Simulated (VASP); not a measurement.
The system is Cr.

```
Cr
1.0
     1.14705   -2.46703    0.00000
     1.14705    2.46703    0.00000
     0.00000    0.00000    4.06431
Cr
2
Direct
  0.12947 0.87053 0.75000
  0.87053 0.12947 0.25000
```

```yaml
Program: VASP 6.6.1
Task: relaxation of cell and atoms
Functional: PBE
Dispersion: D3(BJ)
Potentials_or_basis: VASP PAW PBE potentials, release 64 (Cr_pv)
Cutoff: 600 eV
k_mesh: 20 × 20 × 10
Occupations: gaussian, width 0.1 eV
Spin: no spin polarisation
```

At the start: pressure -0.1 GPa; volume 11.50 Å³/atom.

Problem. Where does the relaxation end?

Solution. Over 10 steps the energy falls by 8.7 meV/atom and the volume is 11.48 Å³/atom (-0.1 %); space group Cmcm (No. 63, to 0.05 Å).

Step by step:
```tsv
step	energy change (eV)	largest force (eV/Å)	pressure (GPa)	volume (Å³)
1	0.0000	0.1591	-0.06	23.00
2	-0.0083	0.1366	-0.12	22.99
3	-0.0132	0.1175	0.02	22.96
4	-0.0134	0.1088	0.12	22.95
5	-0.0158	0.0862	-0.16	22.98
6	-0.0159	0.0815	-0.21	22.99
7	-0.0174	0.0170	0.35	22.94
8	-0.0174	0.0030	0.46	22.93
9	-0.0170	0.0118	-1.22	23.08
10	-0.0175	0.0013	-0.01	22.97
```

Final structure:
```
Cr
1.0
     1.14030   -2.40948    0.00000
     1.14030    2.40948    0.00000
     0.00000    0.00000    4.17992
Cr
2
Direct
  0.13912 0.86088 0.75000
  0.86088 0.13912 0.25000
```

Caveat: the run has no spin polarisation; pairwise dispersion overbinds metals, which lowers pressure and volume.

Time and hardware: the PBE+D3(BJ) cell relaxation behind this (2 atoms in its input) needed 18 min on one MPI rank of AMD EPYC 9R14 (Zen 4). Command: `mpirun -np 1 vasp_std > vasp.out`. The host was shared with other jobs, which can slow a run.
